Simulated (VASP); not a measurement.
# SnO in VASP: further runs

The runs below take SnO through single point, with PBE+D3(BJ).

All numbers are computed with VASP 6.6.1; they aren't measurements. Logs are shortened: lines on timing, memory, paths and dates and some standing lists are left out, and cuts for length are marked.

**1. The cell of the first run**

The cell holds a slab with vacuum, 4 atoms: a = 3.630 Å, b = 3.630 Å, c = 30.634 Å, α = 90.00°, β = 90.00°, γ = 90.00°.

**2. Single point, PBE+D3(BJ)**

File INCAR:

```
SYSTEM = SnO
ALGO = Normal ; DIPOL = 0.5 0.5 0.500
EDIFF = 1E-6 ; ENCUT = 520
GGA = PE ; IDIPOL = 3
ISIF = 2 ; ISMEAR = 0
IVDW = 12 ; LASPH = .TRUE.
LCHARG = .TRUE. ; LDIPOL = .TRUE.
LELF = .TRUE. ; LREAL = .FALSE.
LVACPOTAV = .TRUE. ; LVHAR = .TRUE.
LWAVE = .FALSE. ; NBANDS = 28
NELM = 100 ; PREC = Accurate
SIGMA = 0.02
```

File KPOINTS:

```
k-points
0
G
  6 6 1
  0 0 0
```

File POSCAR:

```
SnO
1.0
    3.6300000000      0.0000051127      0.0000000000
   -0.0000049665      3.6300000000      0.0000000000
    0.0000000000      0.0000000000     30.6344295364
Sn O
2 2
Direct
    0.9998502647      0.9998502647      0.4614166344
    0.4998491665      0.4998491665      0.5385847109
    0.9998512697      0.4998508130      0.5000006564
    0.4998508130      0.9998512697      0.5000006564
```

Potentials or basis: VASP PAW PBE potentials, release 64 (Sn_d, O).

Command:

```sh
cat potpaw_PBE.64/Sn_d/POTCAR potpaw_PBE.64/O/POTCAR > POTCAR
mpirun -np 1 vasp_std > vasp.out
```

OUTCAR:

```text
SYSTEM = SnO
   EDIFF = 1E-6
   ENCUT = 520
   GGA = PE
   ISIF = 2
   ISMEAR = 0
   IVDW = 12
   LASPH = .TRUE.
   LREAL = .FALSE.
   NELM = 100
   PREC = Accurate
 IVDW          = 12

 ion  position               nearest neighbor table
   1  1.000  1.000  0.461-   3 2.17   4 2.17   3 2.17   4 2.17   2 3.49   2 3.49   2 3.49   2 3.49

   2  0.500  0.500  0.539-   4 2.17   3 2.17   4 2.17   3 2.17   1 3.49   1 3.49   1 3.49   1 3.49

   3  1.000  0.500  0.500-   2 2.17   1 2.17   1 2.17   2 2.17
   4  0.500  1.000  0.500-   2 2.17   1 2.17   1 2.17   2 2.17

  LATTYP: Found a simple tetragonal cell.
 ALAT       =     3.6300000000
 C/A-ratio  =     8.4392367869

  Lattice vectors:

 A1 = (   3.6300000000,   0.0000051127,   0.0000000000)
 A2 = (  -0.0000049665,   3.6300000000,   0.0000000000)
 A3 = (   0.0000000000,   0.0000000000,  30.6344295364)

Analysis of symmetry for initial positions (statically):
=====================================================================
 Subroutine PRICEL returns:
 Original cell was already a primitive cell.

 Routine SETGRP: Setting up the symmetry group for a
 simple tetragonal supercell.

 Subroutine GETGRP returns: Found 16 space group operations
 (whereof  2 operations were pure point group operations)
 out of a pool of 16 trial point group operations.

The static configuration has the point symmetry C_1h.
 The point group associated with its full space group is D_4h.

Analysis of symmetry for dynamics (positions and initial velocities):
=====================================================================
 Subroutine PRICEL returns:
 Original cell was already a primitive cell.

 Routine SETGRP: Setting up the symmetry group for a
 simple tetragonal supercell.

 Subroutine GETGRP returns: Found 16 space group operations
 (whereof  2 operations were pure point group operations)
 out of a pool of 16 trial point group operations.

The dynamic configuration has the point symmetry C_1h.
 The point group associated with its full space group is D_4h.

 Subroutine INISYM returns: Found 16 space group operations
 (whereof  2 operations are pure point group operations),
 and found     1 'primitive' translations

----------------------------------------------------------------------------------------

                                     Primitive cell

  volume of cell :     403.6668

  direct lattice vectors                    reciprocal lattice vectors
     3.630000000  0.000005113  0.000000000     0.275482094  0.000000377  0.000000000
    -0.000004966  3.630000000  0.000000000    -0.000000388  0.275482094  0.000000000
     0.000000000  0.000000000 30.634429536     0.000000000  0.000000000  0.032643010

  length of vectors
     3.630000000  3.630000000 30.634429536     0.275482094  0.275482094  0.032643010

  position of ions in fractional coordinates (direct lattice)
     0.999850265  0.999850265  0.461416634
     0.499849166  0.499849166  0.538584711
     0.999851270  0.499850813  0.500000656
     0.499850813  0.999851270  0.500000656

  ion indices of the primitive-cell ions
   primitive index   ion index
                 1           1
                 2           2
                 3           3
                 4           4

----------------------------------------------------------------------------------------

 KPOINTS: k-points

Automatic generation of k-mesh.
 Grid dimensions read from file:
 generate k-points for:    6    6    1

 Generating k-lattice:

  Cartesian coordinates                     Fractional coordinates (reciprocal lattice)
     0.045913682  0.000000063  0.000000000     0.166666667  0.000000000  0.000000000
    -0.000000065  0.045913682  0.000000000     0.000000000  0.166666667  0.000000000
     0.000000000  0.000000000  0.032643010     0.000000000  0.000000000  1.000000000

  Length of vectors
     0.045913682  0.045913682  0.032643010

  Shift w.r.t. Gamma in fractional coordinates (k-lattice)
     0.000000000  0.000000000  0.000000000

 Subroutine IBZKPT returns following result:
 ===========================================

 Found     10 irreducible k-points:

 Following reciprocal coordinates:
            Coordinates               Weight
  0.000000  0.000000  0.000000      1.000000
  0.166667  0.000000  0.000000      4.000000
  0.333333  0.000000  0.000000      4.000000
  0.500000  0.000000  0.000000      2.000000
  0.166667  0.166667  0.000000      4.000000
  0.333333  0.166667  0.000000      8.000000
  0.500000  0.166667  0.000000      4.000000
  0.333333  0.333333  0.000000      4.000000
  0.500000  0.333333  0.000000      4.000000
  0.500000  0.500000  0.000000      1.000000
   k-points           NKPTS =     10   k-points in BZ     NKDIM =     10   number of bands    NBANDS=     28
   number of dos      NEDOS =    301   number of ions     NIONS =      4
   total plane-waves  NPLWV = 188160
   dimension x,y,z NGX =    28 NGY =   28 NGZ =  240
[... 76 lines left out ...]
      1     -24.4222      2.00000
      2     -23.8740      2.00000
      3     -23.7983      2.00000
      4     -23.7983      2.00000
      5     -23.7563      2.00000
      6     -23.7246      2.00000
[... 20 lines left out ...]
     27       2.4191      0.00000
     28       2.4191      0.00000

 k-point     2 :       0.1667    0.0000    0.0000
  band No.  band energies     occupation
      1     -24.4151      2.00000
      2     -23.9673      2.00000
      3     -23.8414      2.00000
      4     -23.7999      2.00000
      5     -23.7994      2.00000
      6     -23.7666      2.00000
[... 20 lines left out ...]
     27       2.7149      0.00000
     28       2.7334      0.00000

 k-point     3 :       0.3333    0.0000    0.0000
  band No.  band energies     occupation
      1     -24.3959      2.00000
      2     -24.2097      2.00000
      3     -23.8054      2.00000
      4     -23.8025      2.00000
      5     -23.7973      2.00000
      6     -23.7869      2.00000
[... 20 lines left out ...]
     27       3.5212      0.00000
     28       3.6019      0.00000

 k-point     4 :       0.5000    0.0000    0.0000
  band No.  band energies     occupation
      1     -24.3432      2.00000
      2     -24.3431      2.00000
      3     -23.8007      2.00000
      4     -23.8007      2.00000
      5     -23.7926      2.00000
      6     -23.7926      2.00000
[... 20 lines left out ...]
     27       4.4773      0.00000
     28       4.4773      0.00000

 k-point     5 :       0.1667    0.1667    0.0000
  band No.  band energies     occupation
      1     -24.4109      2.00000
      2     -24.0743      2.00000
      3     -23.8420      2.00000
      4     -23.8032      2.00000
      5     -23.7954      2.00000
      6     -23.7650      2.00000
[... 20 lines left out ...]
     27       2.6363      0.00000
     28       2.9520      0.00000

 k-point     6 :       0.3333    0.1667    0.0000
  band No.  band energies     occupation
      1     -24.4003      2.00000
      2     -24.2518      2.00000
      3     -23.8064      2.00000
      4     -23.8006      2.00000
      5     -23.7924      2.00000
      6     -23.7797      2.00000
[... 20 lines left out ...]
     27       3.5631      0.00000
     28       3.7586      0.00000

 k-point     7 :       0.5000    0.1667    0.0000
  band No.  band energies     occupation
      1     -24.3607      2.00000
      2     -24.3606      2.00000
      3     -23.7996      2.00000
      4     -23.7995      2.00000
      5     -23.7847      2.00000
      6     -23.7846      2.00000
[... 20 lines left out ...]
     27       4.7422      0.00000
     28       4.7464      0.00000

 k-point     8 :       0.3333    0.3333    0.0000
  band No.  band energies     occupation
      1     -24.4118      2.00000
      2     -24.3411      2.00000
      3     -23.7977      2.00000
      4     -23.7893      2.00000
      5     -23.7762      2.00000
      6     -23.7756      2.00000
[... 20 lines left out ...]
     27       4.5042      0.00000
     28       4.5924      0.00000

 k-point     9 :       0.5000    0.3333    0.0000
  band No.  band energies     occupation
      1     -24.4021      2.00000
      2     -24.4021      2.00000
      3     -23.7988      2.00000
      4     -23.7986      2.00000
      5     -23.7602      2.00000
      6     -23.7600      2.00000
[... 20 lines left out ...]
     27       4.4481      0.00000
     28       4.4481      0.00000

 k-point    10 :       0.5000    0.5000    0.0000
  band No.  band energies     occupation
      1     -24.4248      2.00000
      2     -24.4248      2.00000
      3     -23.8035      2.00000
      4     -23.8033      2.00000
      5     -23.7412      2.00000
      6     -23.7410      2.00000
[... 20 lines left out ...]
     27       4.7773      0.00000
     28       4.7773      0.00000

------------------------ aborting loop because EDIFF is reached ----------------------------------------

 Edisp (eV)   -0.61079

 E8    (eV) :    -0.2761

  FORCE on cell =-STRESS in cart. coord.  units (eV):
  Direction    XX          YY          ZZ          XY          YZ          ZX
  --------------------------------------------------------------------------------------
  -------------------------------------------------------------------------------------
  Total       5.66593     5.66593     3.33387     0.00000    -0.00000     0.00000
  in kB      22.48843    22.48843    13.23232     0.00000    -0.00000     0.00000
  external pressure =       19.40 kB  Pullay stress =        0.00 kB

 VOLUME and BASIS-vectors are now :
 -----------------------------------------------------------------------------
  energy-cutoff  :      520.00
  volume of cell :      403.67
      direct lattice vectors                 reciprocal lattice vectors
     3.630000000  0.000005113  0.000000000     0.275482094  0.000000377  0.000000000
    -0.000004966  3.630000000  0.000000000    -0.000000388  0.275482094  0.000000000
     0.000000000  0.000000000 30.634429536     0.000000000  0.000000000  0.032643010

 POSITION                                       TOTAL-FORCE (eV/Angst)
 -----------------------------------------------------------------------------------
      3.62945      3.62946     14.13524         0.000000     -0.000000     -1.437553
      1.81445      1.81446     16.49924         0.000000      0.000000      1.437553
      3.62946      1.81446     15.31723        -0.000000     -0.000000      0.000000
      1.81445      3.62946     15.31723         0.000000      0.000000      0.000000
 -----------------------------------------------------------------------------------
    total drift:                               -0.004358     -0.004358     -0.006830

  FREE ENERGIE OF THE ION-ELECTRON SYSTEM (eV)
  ---------------------------------------------------
  free  energy   TOTEN  =       -22.8372271247 eV

  energy  without entropy=      -22.8372271247  energy(sigma->0) =      -22.83722712

 vacuum level on the upper side and lower side of the slab         2.024         2.024
```

It took 1.7 min on 1 thread of Intel Xeon 6975P-C (Granite Rapids), shared host; peak memory 0.48 GiB.

Results:

```yaml
Free_energy: -22.8372 eV
Largest_force: 1.438 eV/Å
Band_gap_on_the_k_mesh: 3.16 eV (least direct gap 3.25 eV)
Dispersion_energy_per_atom: -0.153 eV
```

Forces on the atoms (eV/Å):
```
Sn   0.000  0.000 -1.438
Sn   0.000  0.000  1.438
O    0.000  0.000  0.000
O    0.000  0.000  0.000
```

Caveat: spin-orbit coupling is left out, which moves the levels of the heavy elements.

**3. Single point, PBE+D3(BJ)**

This run uses another cell than the first one.

File INCAR:

```
SYSTEM = SnO
PREC     = Accurate       ! precision mode
ENCUT    = 520            ! plane-wave cutoff, eV
EDIFF    = 1E-7           ! SCF threshold, eV
ISMEAR   = 0              ! smearing method
SIGMA    = 0.02           ! smearing width, eV
LREAL    = .FALSE.        ! projectors in reciprocal space
LASPH    = .TRUE.         ! aspherical terms in the spheres
NELM     = 100            ! most SCF steps
ALGO     = Normal         ! electronic algorithm
ISIF     = 2              ! what is computed and relaxed
LWAVE    = .FALSE.        ! write WAVECAR
LCHARG   = .TRUE.         ! write CHGCAR
LDIPOL   = .TRUE.       
IDIPOL   = 3            
DIPOL    = 0.5 0.5 0.500
GGA      = PE             ! functional
IVDW     = 12             ! dispersion correction
LELF     = .TRUE.         ! ELF
LVHAR    = .TRUE.       
LVACPOTAV= .TRUE.       
NBANDS   = 28             ! bands
```

File KPOINTS:

```
regular mesh
0
G
  6 6 1
  0 0 0
```

Changes to POSCAR since step 2:

```diff
@@ -2,4 +2,4 @@
 1.0
-    3.6300000000      0.0000051127      0.0000000000
-   -0.0000049665      3.6300000000      0.0000000000
+    3.6930000000      0.0000052014      0.0000000000
+   -0.0000050527      3.6930000000      0.0000000000
     0.0000000000      0.0000000000     30.6344295364
```

Potentials or basis: VASP PAW PBE potentials, release 64 (Sn_d, O).

Command:

```sh
cat potpaw_PBE.64/Sn_d/POTCAR potpaw_PBE.64/O/POTCAR > POTCAR
mpirun -np 1 vasp_std > vasp.out
```

Wall time 1.9 min (1 thread of Intel Xeon 6975P-C (Granite Rapids), shared host); peak memory 0.46 GiB.

The run converged. Its results:

* Free energy: -22.9991 eV
* Largest force: 0.938 eV/Å
* Band gap on the k mesh: 3.20 eV (least direct gap 3.28 eV)
* Dispersion energy per atom: -0.147 eV
* Ionisation potential of the upper face: 5.61 eV

Forces on the atoms (eV/Å):
```
Sn   0.000  0.000 -0.938
Sn   0.000  0.000  0.938
O    0.000  0.000  0.000
O    0.000  0.000  0.000
```

Levels at points of the mesh, in eV from the valence-band top:
```csv
k point,band 18,band 19,band 20,band 21,band 22,band 23
"(0.00, 0.00, 0.00)",-1.73,-1.73,-0.11,3.50,3.57,5.40
"(0.50, 0.00, 0.00)",-3.53,-0.49,-0.49,3.20,3.20,6.34
"(0.50, 0.50, 0.00)",-1.05,-0.47,-0.47,3.26,3.26,5.41
```

Caveat: spin-orbit coupling is left out, which moves the levels of the heavy elements.

**4. Single point, PBE+D3(BJ)**

This run uses another cell than the first one.

File INCAR:

```
PREC     = Accurate       # precision mode
ENCUT    = 520            # plane-wave cutoff, eV
EDIFF    = 1E-6           # SCF threshold, eV
ISMEAR   = 0              # smearing method
SIGMA    = 0.02           # smearing width, eV
LREAL    = F              # projectors in reciprocal space
LASPH    = T              # aspherical terms in the spheres
NELM     = 80             # most SCF steps
ALGO     = Normal         # electronic algorithm
ISIF     = 2              # what is computed and relaxed
LWAVE    = F              # write WAVECAR
LCHARG   = F              # write CHGCAR
LDIPOL   = T            
IDIPOL   = 3            
DIPOL    = 0.5 0.5 0.500
GGA      = PE             # functional
IVDW     = 12             # dispersion correction
NBANDS   = 28             # bands
```

File KPOINTS:

```
Automatic mesh
0
Gamma
  6 6 1
```

Changes to POSCAR since step 3:

```diff
@@ -2,4 +2,4 @@
 1.0
-    3.6930000000      0.0000052014      0.0000000000
-   -0.0000050527      3.6930000000      0.0000000000
+    3.7570000000      0.0000052916      0.0000000000
+   -0.0000051402      3.7570000000      0.0000000000
     0.0000000000      0.0000000000     30.6344295364
```

Command:

```sh
cat potpaw_PBE.64/Sn_d/POTCAR potpaw_PBE.64/O/POTCAR > POTCAR
mpirun -np 1 vasp_std > vasp.out
```

Wall time 97 s (1 thread of Intel Xeon 6975P-C (Granite Rapids), shared host); peak memory 0.46 GiB.

Results (log left out):

```yaml
Free_energy: -23.0938 eV
Largest_force: 0.486 eV/Å
Band_gap_on_the_k_mesh: 3.15 eV (least direct gap 3.30 eV)
Dispersion_energy_per_atom: -0.142 eV
```

Forces on the atoms (eV/Å):
```
Sn   0.000  0.000 -0.486
Sn   0.000  0.000  0.486
O    0.000  0.000  0.000
O    0.000  0.000  0.000
```

Levels at points of the mesh, in eV from the valence-band top:
| k point | band 17 | band 18 | band 19 | band 20 | band 21 | band 22 | band 23 | band 24 |
| --- | --- | --- | --- | --- | --- | --- | --- | --- |
| (0.00, 0.00, 0.00) | -2.19 | -1.71 | -1.71 | -0.08 | 3.29 | 3.35 | 5.30 | 5.38 |
| (0.50, 0.00, 0.00) | -3.42 | -3.42 | -0.51 | -0.51 | 3.21 | 3.21 | 6.05 | 6.05 |
| (0.50, 0.50, 0.00) | -1.05 | -1.05 | -0.58 | -0.58 | 3.19 | 3.19 | 5.32 | 5.32 |

Caveat: spin-orbit coupling is left out, which moves the levels of the heavy elements.

**5. Single point, PBE+D3(BJ)**

This run uses another cell than the first one.

File INCAR:

```
PREC = Accurate
ENCUT = 520
EDIFF = 1E-6
ISMEAR = 0
SIGMA = 0.02
LREAL = False
LASPH = True
NELM = 80
ALGO = Normal
ISIF = 2
LWAVE = False
LCHARG = False
LDIPOL = True
IDIPOL = 3
DIPOL = 0.5 0.5 0.500
GGA = PE
IVDW = 12
NBANDS = 28
```

File KPOINTS:

```
regular mesh
0
Gamma
  6 6 1
```

Changes to POSCAR since step 4:

```diff
@@ -2,4 +2,4 @@
 1.0
-    3.7570000000      0.0000052916      0.0000000000
-   -0.0000051402      3.7570000000      0.0000000000
+    3.8210000000      0.0000053817      0.0000000000
+   -0.0000052278      3.8210000000      0.0000000000
     0.0000000000      0.0000000000     30.6344295364
```

Command:

```sh
cat potpaw_PBE.64/Sn_d/POTCAR potpaw_PBE.64/O/POTCAR > POTCAR
mpirun -np 1 vasp_std > vasp.out
```

Wall time 1.7 min (1 thread of Intel Xeon 6975P-C (Granite Rapids), shared host); peak memory 0.47 GiB.

Results (log left out):

```yaml
Free_energy: -23.1267 eV
Largest_force: 0.084 eV/Å
Band_gap_on_the_k_mesh: 3.09 eV (least direct gap 3.14 eV)
Dispersion_energy_per_atom: -0.137 eV
```

Forces in eV/Å, atoms in the order of the input:
```
Sn   0.000  0.000 -0.084
Sn   0.000  0.000  0.084
O    0.000  0.000  0.000
O    0.000  0.000  0.000
```

Levels at points of the mesh, in eV from the valence-band top:
```tsv
k point	band 16	band 17	band 18	band 19	band 20	band 21	band 22	band 23	band 24	band 25
(0.00, 0.00, 0.00)	-3.71	-2.08	-1.67	-1.67	-0.05	3.09	3.15	5.21	5.28	5.57
(0.50, 0.00, 0.00)	-3.70	-3.30	-3.30	-0.52	-0.52	3.21	3.21	5.79	5.79	7.26
(0.50, 0.50, 0.00)	-3.86	-1.03	-1.03	-0.67	-0.67	3.12	3.12	5.23	5.23	6.56
```

Caveat: spin-orbit coupling is left out, which moves the levels of the heavy elements.

**6. Overview**

| cell | gap on the mesh (eV) | largest force (eV/Å) |
| --- | --- | --- |
| a = 3.630, b = 3.630, c = 30.634 Å, 4 atoms | 3.16 | 1.44 |
| a = 3.693, b = 3.693, c = 30.634 Å, 4 atoms | 3.20 | 0.94 |
| a = 3.757, b = 3.757, c = 30.634 Å, 4 atoms | 3.15 | 0.49 |
| a = 3.821, b = 3.821, c = 30.634 Å, 4 atoms | 3.09 | 0.08 |

Alike in all rows: task single point; level PBE+D3(BJ); potentials or basis VASP PAW PBE potentials, release 64 (Sn_d, O); no spin polarisation; k mesh 6 × 6 × 1; cutoff (eV) 520; smearing gaussian 0.02 eV.

Caveats: spin-orbit coupling is left out, which moves the levels of the heavy elements.

Absolute energies hang on the potentials; compare differences alone.
